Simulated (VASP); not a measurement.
# H5C16 in VASP: single point with PBE

Aim: the single point of H5C16 with PBE.

Program: VASP 6.6.1. These are calculated values, not measurements. Logs are shortened: lines on timing, memory, paths and dates and some standing lists are left out, and cuts for length are marked.

## 1. The cell of the first run

The cell holds a slab with vacuum, 21 atoms: a = 5.049 Å, b = 5.049 Å, c = 16.676 Å, α = 90.00°, β = 90.00°, γ = 60.00°.

## 2. Single point, PBE, collinear spin

File INCAR:

```
ALGO = Normal
EDIFF = 1E-6
ENCUT = 520
GGA = PE
GGA_COMPAT = False
ISIF = 2
ISMEAR = -1
ISPIN = 2
LASPH = True
LCHARG = False
LORBIT = 11
LREAL = False
LWAVE = False
MAGMOM = 0 0 0 0 0 0 0 0 0 0.06 0.09 0.06 0.06 0 0 0 0 0 0.33 0.33 0.33
NBANDS = 54
NELM = 200
NELMDL = -8
PREC = Accurate
SIGMA = 0.05
```

File KPOINTS:

```
k-points
0
Gamma
  3 3 1
```

File POSCAR:

```
H5C16
1.0
    5.0487420000      0.0000000000      0.0000000000
    2.5243710000      4.3723390000      0.0000000000
    0.0000000000      0.0000000000     16.6764260000
H C
5 16
Direct
    0.1666667848      0.1666666285      0.0599648870
    0.6666667848      0.1666666285      0.0599648870
    0.1666666285      0.6666667429      0.0599648870
    0.6666666285      0.6666667429      0.0599648870
    0.5000318797      0.4999328735      0.3480180945
    0.1666667848      0.1666666285      0.1259263226
    0.6666667848      0.1666666285      0.1259263226
    0.1666666285      0.6666667429      0.1259263226
    0.6666666285      0.6666667429      0.1259263226
   -0.1666666285      0.3333332571      0.1568253294
    0.3333333715      0.3333332571      0.1568253294
   -0.1666667848      0.8333333715      0.1568253294
    0.3333332152      0.8333333715      0.1568253294
   -0.1660840553      0.3330693251      0.2528083056
    0.3330116469      0.3330636074      0.2528075260
   -0.1666876385      0.8333830016      0.2541990712
    0.3330572207      0.8338905103      0.2528151416
    0.0005964676      0.0006241511      0.2749282730
    0.4987857053      0.0006214065      0.2749277333
    0.0005873174      0.4988247709      0.2749262342
    0.5000125947      0.4999635207      0.2820718300
```

Potentials or basis: VASP PAW PBE potentials, release 64 (H, C).

Launch:

```sh
$ cat potpaw_PBE.64/H/POTCAR potpaw_PBE.64/C/POTCAR > POTCAR
$ mpirun -np 1 vasp_std > vasp.out
```

OUTCAR:

```text
EDIFF = 1E-6
   ENCUT = 520
   GGA = PE
   ISIF = 2
   ISMEAR = -1
   ISPIN = 2
   LASPH = True
   LORBIT = 11
   LREAL = False
   NELM = 200
   NELMDL = -8
   PREC = Accurate

 ion  position               nearest neighbor table
   1  0.167  0.167  0.060-   6 1.10
   2  0.667  0.167  0.060-   7 1.10
   3  0.167  0.667  0.060-   8 1.10
   4  0.667  0.667  0.060-   9 1.10
   5  0.500  0.500  0.348-  21 1.10
   6  0.167  0.167  0.126-   1 1.10  11 1.55  13 1.55  10 1.55
   7  0.667  0.167  0.126-   2 1.10  10 1.55  12 1.55  11 1.55
   8  0.167  0.667  0.126-   3 1.10  13 1.55  12 1.55  11 1.55
   9  0.667  0.667  0.126-   4 1.10  12 1.55  13 1.55  10 1.55
  10  0.833  0.333  0.157-   7 1.55   6 1.55   9 1.55  14 1.60
  11  0.333  0.333  0.157-   6 1.55   7 1.55   8 1.55  15 1.60
  12  0.833  0.833  0.157-   9 1.55   7 1.55   8 1.55  16 1.62
  13  0.333  0.833  0.157-   8 1.55   6 1.55   9 1.55  17 1.60
  14  0.834  0.333  0.253-  20 1.50  18 1.50  21 1.54  10 1.60
  15  0.333  0.333  0.253-  20 1.50  19 1.50  21 1.54  11 1.60
  16  0.833  0.833  0.254-  18 1.50  19 1.50  20 1.50  12 1.62
  17  0.333  0.834  0.253-  19 1.50  18 1.50  21 1.54  13 1.60
  18  0.001  0.001  0.275-  14 1.50  17 1.50  16 1.50
  19  0.499  0.001  0.275-  15 1.50  17 1.50  16 1.50
  20  0.001  0.499  0.275-  15 1.50  14 1.50  16 1.50
  21  0.500  0.500  0.282-   5 1.10  15 1.54  14 1.54  17 1.54

  LATTYP: Found a hexagonal cell.
 ALAT       =     5.0487421480
 C/A-ratio  =     3.3030853055

  Lattice vectors:

 A1 = (  -2.5243710000,  -4.3723390000,   0.0000000000)
 A2 = (   5.0487420000,   0.0000000000,   0.0000000000)
 A3 = (   0.0000000000,   0.0000000000,  16.6764260000)

Analysis of symmetry for initial positions (statically):
=====================================================================
 Subroutine PRICEL returns:
 Original cell was already a primitive cell.

 Routine SETGRP: Setting up the symmetry group for a
 hexagonal supercell.

 Subroutine GETGRP returns: Found  1 space group operations
 (whereof  1 operations were pure point group operations)
 out of a pool of 24 trial point group operations.

The static configuration has the point symmetry C_1 .

Analysis of symmetry for dynamics (positions and initial velocities):
=====================================================================
 Subroutine PRICEL returns:
 Original cell was already a primitive cell.

 Routine SETGRP: Setting up the symmetry group for a
 hexagonal supercell.

[... 176 lines left out ...]
 Free energy of the ion-electron system (eV)
  ---------------------------------------------------
  ext. energy  EPLUGINS =         0.00000000
  ---------------------------------------------------
  free energy    TOTEN  =      -158.64651528 eV

  energy without entropy =     -158.64650100  energy(sigma->0) =     -158.64650814

 E-fermi :   0.2340     XC(G=0):  -4.7221

 val. band max:       -0.2599958667   @ k =  -0.3333   0.3333   0.0000
 cond. band min:       0.6962663697   @ k =   0.0000   0.0000   0.0000
 fundamental gap:      0.9562622364
 Fermi energy:         0.2339865728

 spin component 1

 k-point     1 :       0.0000    0.0000    0.0000
  band No.  band energies     occupation
      1     -20.7646      1.00000
      2     -18.0260      1.00000
      3     -15.5428      1.00000
      4     -15.5321      1.00000
      5     -15.5058      1.00000
      6     -14.5156      1.00000
[... 234 lines left out ...]
     45       6.3843      0.00000
     46       6.7986      0.00000
 Fermi energy:         0.2339865728

 spin component 2

 k-point     1 :       0.0000    0.0000    0.0000
  band No.  band energies     occupation
      1     -20.6956      1.00000
      2     -17.9583      1.00000
      3     -15.4871      1.00000
      4     -15.4613      1.00000
      5     -15.4492      1.00000
      6     -14.4575      1.00000
[... 234 lines left out ...]
     45       6.5170      0.00000
     46       6.8510      0.00000
 [bands above 46 left out]

------------------------ aborting loop because EDIFF is reached ----------------------------------------

  FORCE on cell =-STRESS in cart. coord.  units (eV):
  Direction    XX          YY          ZZ          XY          YZ          ZX
  --------------------------------------------------------------------------------------
  -------------------------------------------------------------------------------------
  Total        1.5712622      1.2825791     -2.1576649      0.2486576     -0.1200188     -0.2076283
  in kB        6.8384751      5.5820634     -9.3906270      1.0822118     -0.5223478     -0.9036434
  external PRESSURE =       1.0099705 kB  Pullay stress =       0.0000000 kB

 VOLUME and BASIS-vectors are now :
 -----------------------------------------------------------------------------
  energy-cutoff  :      520.00
  volume of cell :      368.13
      direct lattice vectors                 reciprocal lattice vectors
     5.048742000  0.000000000  0.000000000     0.198069143 -0.114355268  0.000000000
     2.524371000  4.372339000  0.000000000     0.000000000  0.228710537  0.000000000
     0.000000000  0.000000000 16.676426000     0.000000000  0.000000000  0.059964887

 POSITION                                       TOTAL-FORCE (eV/Angst)
 -----------------------------------------------------------------------------------
      1.26219      0.72872      1.00000         0.001857      0.001002     -0.187469
      3.78656      0.72872      1.00000         0.004137     -0.016295     -0.227738
      2.52437      2.91489      1.00000        -0.012197      0.011857     -0.227785
      5.04874      2.91489      1.00000         0.021359      0.012365     -0.222308
      3.78655      2.18588      5.80370         0.005509      0.003614      0.040111
      1.26219      0.72872      2.10000        -0.001305     -0.000764      1.495108
[... 13 lines left out ...]
      1.26218      2.18103      4.58479        -0.071061      0.034574     -0.046982
      3.78653      2.18601      4.70395         0.008430      0.009672      0.026022
 -----------------------------------------------------------------------------------
    total drift:                               -0.000002     -0.000006      0.000805

  FREE ENERGIE OF THE ION-ELECTRON SYSTEM (eV)
  ---------------------------------------------------
  free  energy   TOTEN  =      -158.6465152800 eV

  energy  without entropy=     -158.6465010046  energy(sigma->0) =     -158.64650814

 total charge

# of ion       s       p       d       tot
------------------------------------------
    1        0.649   0.044   0.000   0.693
    2        0.648   0.044   0.000   0.692
    3        0.648   0.044   0.000   0.692
    4        0.648   0.044   0.000   0.692
    5        0.645   0.045   0.000   0.690
    6        0.836   1.753   0.000   2.589
[... 13 lines left out ...]
   20        0.847   1.680   0.000   2.527
   21        0.835   1.757   0.000   2.592
--------------------------------------------------
tot         16.594  27.808   0.000  44.403

 magnetization (x)

# of ion       s       p       d       tot
------------------------------------------
    1        0.002  -0.000   0.000   0.002
    2        0.005   0.000   0.000   0.005
    3        0.005   0.000   0.000   0.005
    4       -0.001  -0.000   0.000  -0.001
    5       -0.001   0.000   0.000  -0.001
    6       -0.001  -0.002   0.000  -0.003
[... 13 lines left out ...]
   20        0.038   0.377   0.000   0.414
   21        0.003   0.009   0.000   0.011
--------------------------------------------------
tot          0.069   0.472   0.000   0.542
```

OSZICAR:

```text
N       E                     dE             d eps       ncg     rms          rms(c)
DAV:   1     0.480640283040E+03    0.48064E+03   -0.29516E+04  1080   0.106E+03
DAV:   2    -0.103953196162E+03   -0.58459E+03   -0.55143E+03  1514   0.261E+02
[... 21 lines left out ...]
DAV:  24    -0.158646405935E+03   -0.22026E-03   -0.31509E-05  1080   0.892E-03    0.190E-03
DAV:  25    -0.158646470633E+03   -0.64698E-04   -0.57632E-06  1050   0.450E-03    0.979E-04
DAV:  26    -0.158646496868E+03   -0.26235E-04   -0.22395E-06   936   0.259E-03    0.504E-04
DAV:  27    -0.158646507764E+03   -0.10896E-04   -0.93334E-07   930   0.152E-03    0.281E-04
DAV:  28    -0.158646512671E+03   -0.49070E-05   -0.44492E-07   920   0.964E-04    0.163E-04
DAV:  29    -0.158646514664E+03   -0.19929E-05   -0.18170E-07   918   0.724E-04    0.947E-05
DAV:  30    -0.158646515280E+03   -0.61626E-06   -0.72176E-08   930   0.586E-04
   1 F= -.15864652E+03 E0= -.15864651E+03  d E =-.142754E-04  mag=     1.0000
```

Wall time 19 min (1 thread of Oxide Virtual Turin-like, shared host); peak memory 0.62 GiB.

What came out:

| Item | Value |
| --- | --- |
| Free energy | -158.6465 eV |
| Largest force | 1.495 eV/Å |
| Band gap on the k mesh | 0.96 eV (least direct gap 1.33 eV) |
| Net moment | 1.00 μB per cell |
| Site moments | H +0.00, +0.01, -0.00 (each value once); C -0.00, +0.01, -0.02, +0.00, +0.07, +0.04, -0.01, -0.39, +0.41 (each value once) μB |
| Valence electrons inside the program's atomic spheres | H 0.69; C 2.59, 2.53, 2.54, 2.52, 2.57 (each value once) |

Forces on the atoms (eV/Å):
```
H    0.002  0.001 -0.187
H    0.004 -0.016 -0.228
H   -0.012  0.012 -0.228
H    0.021  0.012 -0.222
H    0.006  0.004  0.040
C   -0.001 -0.001  1.495
C   -0.007  0.008  1.447
C    0.004 -0.010  1.447
C   -0.015 -0.009  1.428
C   -0.122  0.090 -1.087
C    0.161  0.094 -1.134
C    0.048  0.029 -1.446
C    0.016 -0.151 -1.086
C    0.020 -0.031 -0.025
C   -0.014 -0.013 -0.089
C    0.025  0.010  0.141
C   -0.013  0.037 -0.025
C   -0.050 -0.031 -0.172
C   -0.010 -0.079 -0.047
C   -0.071  0.035 -0.047
C    0.008  0.010  0.026
```

Caveat: the k points lie up to 0.48 Å⁻¹ apart; there is no dipole correction, which matters where the two faces differ.
